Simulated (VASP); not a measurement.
# Ho2O in VASP: notebook

The runs below take Ho2O through single point, relaxation of cell and atoms, with PBE.

Program: VASP 6.6.1. These are calculated values, not measurements. Logs are shortened: lines on timing, memory, paths and dates and some standing lists are left out, and cuts for length are marked.

### Step 1. The cell of the first run

Symmetry: Fddd, No. 70, orthorhombic system. The conventional cell has a = 6.544 Å, b = 6.710 Å, c = 10.533 Å, α = 90.00°, β = 90.00°, γ = 90.00°. Ho (site symmetry 2) has 3 O at 2.35 to 2.48 Å within 3.1 Å. Within 3.1 Å of O (site symmetry 222) lie 6 Ho at 2.35 to 2.48 Å.

The cell was generated, and may not be a known phase.

### Step 2. Single point, PBE

Contents of INCAR:

```
  PREC = Accurate
  ENCUT = 600
  EDIFF = 1E-6
  ISMEAR = 0
  SIGMA = 0.1
  LREAL = F
  LASPH = T
  NELM = 200
  ALGO = Normal
  ISIF = 2
  LWAVE = F
  LCHARG = T
  GGA = PE
  LELF = T
  LVHAR = T
  NBANDS = 33
  GGA_COMPAT = F
  LMAXMIX = 6
```

Contents of KPOINTS:

```
Automatic mesh
0
Gamma
  4 4 4
```

Contents of POSCAR:

```
Ho2O
1.0
    0.0000000000      3.3552418275      5.2666657277
    3.2720870544      0.0000000000      5.2666657277
    3.2720870544      3.3552418275      0.0000000000
Ho O
4 2
Direct
    0.2648499949      0.2648499949      0.7351500051
    0.7351500051      0.7351500051      0.2648499949
    0.5148499949      0.5148499949      0.9851500051
    0.9851500051      0.9851500051      0.5148499949
    0.5000000000      0.5000000000      0.5000000000
    0.7500000000      0.7500000000      0.7500000000
```

Potentials or basis: VASP PAW PBE potentials, release 64 (Ho_3, O), 4f in core.

Command:

```
cat potpaw_PBE.64/Ho_3/POTCAR potpaw_PBE.64/O/POTCAR > POTCAR
mpirun -np 1 vasp_std > vasp.out
```

OUTCAR:

```text
PREC = Accurate
   ENCUT = 600
   EDIFF = 1E-6
   ISMEAR = 0
   LREAL = F
   LASPH = T
   NELM = 200
   ISIF = 2
   GGA = PE

 ion  position               nearest neighbor table
   1  0.265  0.265  0.735-   6 2.35   6 2.35   5 2.48   2 3.29   2 3.29   4 3.30   4 3.30   2 3.37
                             2 3.37   3 3.52   3 3.52   3 3.52   3 3.52   4 3.76   4 3.76
   2  0.735  0.735  0.265-   6 2.35   6 2.35   5 2.48   1 3.29   1 3.29   3 3.30   3 3.30   1 3.37
                             1 3.37   4 3.52   4 3.52   4 3.52   4 3.52   3 3.76   3 3.76
   3  0.515  0.515  0.985-   5 2.35   5 2.35   6 2.48   4 3.29   4 3.29   2 3.30   2 3.30   4 3.37
                             4 3.37   1 3.52   1 3.52   1 3.52   1 3.52   2 3.76   2 3.76
   4  0.985  0.985  0.515-   5 2.35   5 2.35   6 2.48   3 3.29   3 3.29   1 3.30   1 3.30   3 3.37
                             3 3.37   2 3.52   2 3.52   2 3.52   2 3.52   1 3.76   1 3.76
   5  0.500  0.500  0.500-   3 2.35   3 2.35   4 2.35   4 2.35   1 2.48   2 2.48
   6  0.750  0.750  0.750-   1 2.35   1 2.35   2 2.35   2 2.35   3 2.48   4 2.48

  LATTYP: Found a face centered orthorhombic cell.
 ALAT       =     6.5441741088
 B/A-ratio  =     1.0254133743
 C/A-ratio  =     1.6095738408

  Lattice vectors:

 A1 = (   0.0000000000,   3.3552418275,   5.2666657277)
 A2 = (   3.2720870544,   0.0000000000,   5.2666657277)
 A3 = (   3.2720870544,   3.3552418275,   0.0000000000)

Analysis of symmetry for initial positions (statically):
=====================================================================
 Subroutine PRICEL returns:
 Original cell was already a primitive cell.

 Routine SETGRP: Setting up the symmetry group for a
 face centered orthorhombic supercell.

 Subroutine GETGRP returns: Found  8 space group operations
 (whereof  4 operations were pure point group operations)
 out of a pool of  8 trial point group operations.

The static configuration has the point symmetry D_2 .
 The point group associated with its full space group is D_2h.

Analysis of symmetry for dynamics (positions and initial velocities):
=====================================================================
 Subroutine PRICEL returns:
 Original cell was already a primitive cell.

 Routine SETGRP: Setting up the symmetry group for a
 face centered orthorhombic supercell.

 Subroutine GETGRP returns: Found  8 space group operations
 (whereof  4 operations were pure point group operations)
 out of a pool of  8 trial point group operations.

The dynamic configuration has the point symmetry D_2 .
 The point group associated with its full space group is D_2h.

 Subroutine INISYM returns: Found  8 space group operations
 (whereof  4 operations are pure point group operations),
 and found     1 'primitive' translations

----------------------------------------------------------------------------------------

                                     Primitive cell

  volume of cell :     115.6417

  direct lattice vectors                    reciprocal lattice vectors
     0.000000000  3.355241827  5.266665728    -0.152807670  0.149020555  0.094936726
     3.272087054  0.000000000  5.266665728     0.152807670 -0.149020555  0.094936726
     3.272087054  3.355241827  0.000000000     0.152807670  0.149020555 -0.094936726

  length of vectors
     6.244630943  6.200348505  4.686598064     0.233602851  0.233602851  0.233602851

  position of ions in fractional coordinates (direct lattice)
     0.264849995  0.264849995  0.735150005
     0.735150005  0.735150005  0.264849995
     0.514849995  0.514849995  0.985150005
     0.985150005  0.985150005  0.514849995
     0.500000000  0.500000000  0.500000000
     0.750000000  0.750000000  0.750000000

  ion indices of the primitive-cell ions
   primitive index   ion index
                 1           1
                 2           2
                 3           3
                 4           4
                 5           5
                 6           6

----------------------------------------------------------------------------------------

 KPOINTS: Automatic mesh

Automatic generation of k-mesh.
 Grid dimensions read from file:
 generate k-points for:    4    4    4

 Generating k-lattice:

  Cartesian coordinates                     Fractional coordinates (reciprocal lattice)
    -0.038201918  0.037255139  0.023734181     0.250000000  0.000000000  0.000000000
     0.038201918 -0.037255139  0.023734181     0.000000000  0.250000000 -0.000000000
     0.038201918  0.037255139 -0.023734181    -0.000000000 -0.000000000  0.250000000

  Length of vectors
     0.058400713  0.058400713  0.058400713

  Shift w.r.t. Gamma in fractional coordinates (k-lattice)
     0.000000000  0.000000000  0.000000000

 Subroutine IBZKPT returns following result:
 ===========================================

 Found     18 irreducible k-points:

 Following reciprocal coordinates:
            Coordinates               Weight
  0.000000  0.000000  0.000000      1.000000
  0.250000  0.000000  0.000000      8.000000
  0.500000  0.000000  0.000000      4.000000
  0.250000  0.250000  0.000000      2.000000
  0.500000  0.250000  0.000000      8.000000
 -0.250000  0.250000  0.000000      4.000000
[... 10 lines left out ...]
 -0.250000  0.250000  0.500000      2.000000
  0.000000  0.500000  0.500000      1.000000
   k-points           NKPTS =     18   k-points in BZ     NKDIM =     18   number of bands    NBANDS=     33
   number of dos      NEDOS =    301   number of ions     NIONS =      6
   total plane-waves  NPLWV = 100000
   dimension x,y,z NGX =    50 NGY =   50 NGZ =   40
   dimension x,y,z NGXF=   100 NGYF=  100 NGZF=   80
   ions per type =               4   2
   NGX,Y,Z   is equivalent  to a cutoff of  13.31, 13.41, 14.19 a.u.
   NGXF,Y,Z  is equivalent  to a cutoff of  26.62, 26.81, 28.38 a.u.
 SYSTEM =  unknown system
   PREC   = accura    normal or accurate (medium, high low for compatibility)
   ISTART =      0    job   : 0-new  1-cont  2-samecut
   ICHARG =      2    charge: 1-file 2-atom 10-const
   ISPIN  =      1    spin polarized calculation?
   LNONCOLLINEAR =      F non collinear calculations
   LSORBIT =      F    spin-orbit coupling
   LASPH  =      T    aspherical Exc in radial PAW
   ENCUT  =  600.0 eV  44.10 Ry    6.64 a.u.  12.47 12.38  9.36*2*pi/ulx,y,z
   NELM   =    200;   NELMIN=  2; NELMDL= -5     # of ELM steps
   EDIFF  = 0.1E-05   stopping-criterion for ELM
   LREAL  =      F    real-space projection
[... 7 lines left out ...]
   TEBEG  =    0.0;   TEEND  =   0.0 temperature during run
   PSTRESS=    0.0 pullay stress
   NELECT =      48.0000    total number of electrons
   NUPDOWN=      -1.0000    fix difference up-down
   EMIN   =  10.00;   EMAX   =-10.00  energy-range for DOS
   EFERMI =   0.00;   METHOD = LEGACY
   ISMEAR =     0;   SIGMA  =   0.10  broadening in eV -4-tet -1-fermi 0-gaus
   EFERMI_NEDOS =   21; number of points for ismear=-14 and -15
   IALGO  =     38    algorithm
   IMIX   =      4    mixing-type and parameters
     AMIX     =   0.40;   BMIX     =  1.00
     AMIX_MAG =   1.60;   BMIX_MAG =  1.00
  volume/ion in A,a.u.               =      19.27       130.06
  Fermi-wavevector in a.u.,A,eV,Ry     =   1.221191  2.307717 20.290486  1.491309
  Thomas-Fermi vector in A             =   2.356382
   LORBIT       =      0    0 simple, 1 ext, 2 COOP (PROOUT), +10 PAW based schemes
   GGA     = PE    functional components
   LHFCALC =     F    Hartree Fock is set to
   AEXX    =    0.0000 exact exchange contribution
   IVDW    =     0    specifies the selected vdW correction
   LEPSILON=     F    determine dielectric tensor
   LRPA    =     F    only Hartree local field effects (RPA)
 non-spin polarized calculation
 Gauss-broadening in eV      SIGMA  =   0.10
  energy-cutoff  :      600.00
  volume of cell :      115.64
 maximum number of plane-waves:      3883
 NGX is ok and might be reduce to    50
   NGX = 25   NGY = 25   NGZ = 19

 number of electron      47.9999996 magnetization

 Free energy of the ion-electron system (eV)
  ---------------------------------------------------
  ext. energy  EPLUGINS =         0.00000000
  ---------------------------------------------------
  free energy    TOTEN  =       -39.28236473 eV

  energy without entropy =      -39.26202865  energy(sigma->0) =      -39.27219669

 E-fermi :   4.5067     XC(G=0): -10.8287

 val. band max:        4.5028165255   @ k =   0.5000   0.0000   0.0000
 cond. band min:       4.5690645104   @ k =   0.5000   0.0000   0.2500
 fundamental gap:      0.0662479849
 Fermi energy:         4.5067252262

 k-point     1 :       0.0000    0.0000    0.0000
  band No.  band energies     occupation
      1     -19.9161      2.00000
      2     -19.9123      2.00000
      3     -19.8305      2.00000
      4     -19.8118      2.00000
      5     -19.7230      2.00000
      6     -19.5314      2.00000
[... 25 lines left out ...]
     32       7.0350      0.00000
     33       8.6016      0.00000

 k-point     2 :       0.2500    0.0000    0.0000
  band No.  band energies     occupation
      1     -20.1017      2.00000
      2     -19.9805      2.00000
      3     -19.8525      2.00000
      4     -19.7869      2.00000
      5     -19.6582      2.00000
      6     -19.3998      2.00000
[... 25 lines left out ...]
     32       7.5301      0.00000
     33       9.0101      0.00000

 k-point     3 :       0.5000    0.0000    0.0000
  band No.  band energies     occupation
      1     -20.2091      2.00000
      2     -20.1301      2.00000
      3     -19.8055      2.00000
      4     -19.6709      2.00000
      5     -19.5649      2.00000
      6     -19.5310      2.00000
[... 25 lines left out ...]
     32       8.3158      0.00000
     33       8.5884      0.00000

 k-point     4 :       0.2500    0.2500    0.0000
  band No.  band energies     occupation
      1     -19.9808      2.00000
      2     -19.9610      2.00000
      3     -19.8500      2.00000
      4     -19.6651      2.00000
      5     -19.6424      2.00000
      6     -19.4974      2.00000
[... 25 lines left out ...]
     32       7.5676      0.00000
     33       8.6055      0.00000

 k-point     5 :       0.5000    0.2500    0.0000
  band No.  band energies     occupation
      1     -20.1023      2.00000
      2     -19.9727      2.00000
      3     -19.9215      2.00000
      4     -19.6619      2.00000
      5     -19.5538      2.00000
      6     -19.5082      2.00000
[... 388 lines left out ...]
 k-point    16 :       0.5000    0.0000    0.5000
  band No.  band energies     occupation
      1     -20.6806      2.00000
      2     -20.6806      2.00000
      3     -19.7390      2.00000
      4     -19.7390      2.00000
      5     -19.5097      2.00000
      6     -19.5097      2.00000
[... 25 lines left out ...]
     32       8.3803      0.00000
     33       8.7237      0.00000

 k-point    17 :      -0.2500    0.2500    0.5000
  band No.  band energies     occupation
      1     -20.6789      2.00000
      2     -20.6789      2.00000
      3     -19.7777      2.00000
      4     -19.7777      2.00000
      5     -19.4351      2.00000
      6     -19.4351      2.00000
[... 25 lines left out ...]
     32       8.2078      0.00000
     33       8.8329      0.00000

 k-point    18 :       0.0000    0.5000    0.5000
  band No.  band energies     occupation
      1     -20.6809      2.00000
      2     -20.6809      2.00000
      3     -19.7604      2.00000
      4     -19.7604      2.00000
      5     -19.4927      2.00000
      6     -19.4927      2.00000
[... 25 lines left out ...]
     32       8.3412      0.00000
     33       8.7105      0.00000

------------------------ aborting loop because EDIFF is reached ----------------------------------------

  FORCE on cell =-STRESS in cart. coord.  units (eV):
  Direction    XX          YY          ZZ          XY          YZ          ZX
  --------------------------------------------------------------------------------------
  -------------------------------------------------------------------------------------
  Total        2.9397860      0.6340710      0.9547932      0.0000000      0.0000000      0.0000000
  in kB       40.7297622      8.7848438     13.2283433      0.0000000      0.0000000      0.0000000
  external PRESSURE =      20.9143164 kB  Pullay stress =       0.0000000 kB

 VOLUME and BASIS-vectors are now :
 -----------------------------------------------------------------------------
  energy-cutoff  :      600.00
  volume of cell :      115.64
      direct lattice vectors                 reciprocal lattice vectors
     0.000000000  3.355241827  5.266665728    -0.152807670  0.149020555  0.094936726
     3.272087054  0.000000000  5.266665728     0.152807670 -0.149020555  0.094936726
     3.272087054  3.355241827  0.000000000     0.152807670  0.149020555 -0.094936726

 POSITION                                       TOTAL-FORCE (eV/Angst)
 -----------------------------------------------------------------------------------
      3.27209      3.35524      2.78975        -0.000000      0.000000     -0.038012
      3.27209      3.35524      7.74358        -0.000000      0.000000      0.038012
      4.90813      5.03286      5.42309         0.000000     -0.000000     -0.038012
      4.90813      5.03286     10.37691         0.000000     -0.000000      0.038012
      3.27209      3.35524      5.26667        -0.000000     -0.000000      0.000000
      4.90813      5.03286      7.90000         0.000000      0.000000      0.000000
 -----------------------------------------------------------------------------------
    total drift:                               -0.000000     -0.000000     -0.000000

  FREE ENERGIE OF THE ION-ELECTRON SYSTEM (eV)
  ---------------------------------------------------
  free  energy   TOTEN  =       -39.2823647266 eV

  energy  without entropy=      -39.2620286544  energy(sigma->0) =      -39.27219669
```

Run time: 2.3 min. Hardware: 1 thread of Intel Xeon 6975P-C (Granite Rapids), shared host; peak memory 0.33 GiB.

What came out:

```yaml
Free_energy: -39.2824 eV
Pressure: 2.1 GPa
Largest_force: 0.038 eV/Å
Band_gap_on_the_k_mesh: zero (bands 24 and 25 overlap by 1.22 eV)
```

Forces in eV/Å, atoms in the order of the input:
```
Ho   0.000  0.000 -0.038
Ho   0.000  0.000  0.038
Ho   0.000  0.000 -0.038
Ho   0.000  0.000  0.038
O    0.000  0.000  0.000
O    0.000  0.000  0.000
```

Levels at points of the mesh, in eV from the Fermi level:
```csv
k point,band 22,band 23,band 24,band 25,band 26,band 27
"(0.00, 0.00, 0.00)",-1.49,-1.31,0.37,0.52,0.99,1.08
"(0.50, 0.00, 0.00)",-1.32,-0.54,-0.08,0.00,0.85,1.35
"(0.50, 0.50, 0.00)",-2.63,-1.44,-1.44,-0.35,-0.35,2.20
"(0.50, 0.00, 0.50)",-0.86,-0.48,-0.48,1.09,1.09,1.29
"(0.00, 0.50, 0.50)",-0.94,-0.32,-0.32,0.89,0.89,1.47
```

Caveat: the k points lie up to 0.37 Å⁻¹ apart, too coarse for converged energies and pressures of a metal; spin-orbit coupling is left out, which moves the levels of the heavy elements; the 4f electrons are frozen in the core, so they carry no moment and show no levels; the run has no spin polarisation.

### Step 3. Relaxation of cell and atoms, PBE

This run uses another cell than the first one, of 19.53 Å³/atom.

Contents of INCAR:

```
SYSTEM = Ho2O
  PREC = Accurate
  ENCUT = 600
  EDIFF = 1E-7
  ISMEAR = 0
  SIGMA = 0.1
  LREAL = .False.
  LASPH = .True.
  NELM = 200
  ALGO = Normal
  ISIF = 3
  LWAVE = .False.
  LCHARG = .False.
  GGA = PE
  IBRION = 2
  NSW = 100
  EDIFFG = -0.01
  GGA_COMPAT = .False.
  NELMIN = 4
  LMAXMIX = 6
```

Contents of KPOINTS:

```
regular mesh
0
Gamma
  10 10 10
  0 0 0
```

Contents of POSCAR:

```
Ho2O
1.0
   -2.3569142658      2.3569142658      5.2732897134
    2.3569142658     -2.3569142658      5.2732897134
    2.3569142658      2.3569142658     -5.2732897134
Ho O
4 2
Direct
    0.0144786195      0.5144786195      0.5000000000
    0.4855213805      0.9855213805      0.5000000000
    0.2644786195      0.2644786195      0.0000000000
    0.7355213805      0.7355213805      0.0000000000
    0.2500000000      0.7500000000      0.5000000000
    0.5000000000      0.5000000000      0.0000000000
```

Potentials or basis: VASP PAW PBE potentials, release 64 (Ho_3, O), 4f in core.

Command:

```
cat potpaw_PBE.64/Ho_3/POTCAR potpaw_PBE.64/O/POTCAR > POTCAR
mpirun -np 1 vasp_std > vasp.out
```

Run time: 19 min. Hardware: 1 thread of Intel Xeon 6975P-C (Granite Rapids), shared host; peak memory 0.59 GiB.

The run converged. Its results:

- Free energy: -39.3210 eV
- Relaxed volume: 19.67 Å³/atom
- Relaxed cell: a = 6.242 Å, b = 6.242 Å, c = 6.242 Å, α = 135.44°, β = 135.44°, γ = 64.84°
- Space group after relaxing (to 0.1 Å): I4_1/amd (No. 141)
- Energy gained by relaxing: 0.4 meV/atom
- Ionic steps: 5
- Pressure after relaxing: 0.0 GPa
- Largest force after relaxing: 0.004 eV/Å
- Band gap on the k mesh: zero (bands 24 and 25 overlap by 1.42 eV)

Forces on the atoms (eV/Å):
```
Ho   0.000  0.000  0.004
Ho   0.000  0.000 -0.004
Ho   0.000  0.000  0.004
Ho   0.000  0.000 -0.004
O    0.000  0.000  0.000
O    0.000  0.000  0.000
```

Step by step:
| step | energy change (eV) | largest force (eV/Å) | pressure (GPa) | volume (Å³) |
| --- | --- | --- | --- | --- |
| 1 | 0.0000 | 0.0230 | 0.67 | 117.17 |
| 2 | -0.0016 | 0.0263 | -0.43 | 118.57 |
| 3 | -0.0022 | 0.0246 | -0.06 | 118.09 |
| 4 | -0.0025 | 0.0128 | -0.03 | 118.03 |
| 5 | -0.0025 | 0.0039 | 0.01 | 118.00 |

Final structure:
```
Ho O
1.0
    -2.36618    2.36618    5.26879
     2.36618   -2.36618    5.26879
     2.36618    2.36618   -5.26879
Ho O
4 2
Direct
  0.01474 0.51474 0.50000
  0.48526 0.98526 0.50000
  0.26474 0.26474 0.00000
  0.73526 0.73526 0.00000
  0.25000 0.75000 0.50000
  0.50000 0.50000 0.00000
```

Levels at points of the mesh, in eV from the Fermi level:
| k point | band 22 | band 23 | band 24 | band 25 | band 26 | band 27 |
| --- | --- | --- | --- | --- | --- | --- |
| (0.00, 0.00, 0.00) | -1.42 | -1.27 | 0.47 | 0.47 | 1.08 | 1.08 |
| (0.50, 0.00, 0.00) | -1.31 | -0.50 | -0.07 | -0.01 | 0.79 | 1.32 |
| (0.50, 0.50, 0.00) | -0.85 | -0.43 | -0.43 | 0.96 | 0.96 | 1.35 |
| (0.50, 0.50, 0.50) | -2.59 | -1.40 | -1.40 | -0.31 | -0.31 | 2.17 |

Caveat: spin-orbit coupling is left out, which moves the levels of the heavy elements; the 4f electrons are frozen in the core, so they carry no moment and show no levels; the run has no spin polarisation.

The gap in the log of VASP goes by the Fermi energy; the results here count the filled bands.